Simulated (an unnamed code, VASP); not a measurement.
RuC2 in VASP and in the unnamed code

```
Ru C
1.0
    -1.78897    1.78897    4.02611
     1.78897   -1.78897    4.02611
     1.78897    1.78897   -4.02611
Ru C
2 4
Direct
  0.00000 0.00000 0.00000
  0.75000 0.25000 0.50000
  0.40637 0.40637 0.00000
  0.15637 0.65637 0.50000
  0.34363 0.84363 0.50000
  0.59363 0.59363 0.00000
```

Alike in both runs: functional PBE; k mesh 8 × 8 × 8; occupations gaussian, width 0.1 eV; no spin polarisation.

The unnamed code relaxed the structure, and its values are those at the end. VASP's run is a single point on that final structure, the one shown.

```csv
,VASP,unnamed code
version,VASP 6.6.1,unnamed code
potentials or method,"VASP PAW PBE potentials, release 64 (Ru_pv, C)","scalar-relativistic, plane waves, PAW"
plane-wave cutoff (eV),520,420
valence electrons in the cell,44,48
```

|  | VASP | unnamed code | unnamed code less VASP |
| --- | --- | --- | --- |
| gap on the k mesh at the Fermi level (eV) | none | none | - |
| pressure (GPa) | 0.4 | 0.1 | -0.23 |
| rms of the force components (eV/Å) | 0.014 | 0.000 | -0.0134 |

A gap of «none» marks a metal or a gap that the smearing closes. VASP's potentials hold 44 valence electrons a cell and the unnamed code's 48, so a difference there can come from the potentials and not from the codes.

Run times:

- unnamed code: 85 s of wall time on 1 thread of an Arm Neoverse V2, started by `dft run input.yaml --threads 1 --pin off --max-ram 2560MiB --backend cpu --events-out ev --progress --plain --runs-dir out`.

Each time is that of a single run on a shared host, so it is rough. The unnamed code's time covers its whole relaxation, of 16 steps. The unnamed code was a development build. These times show the scale of the cost.
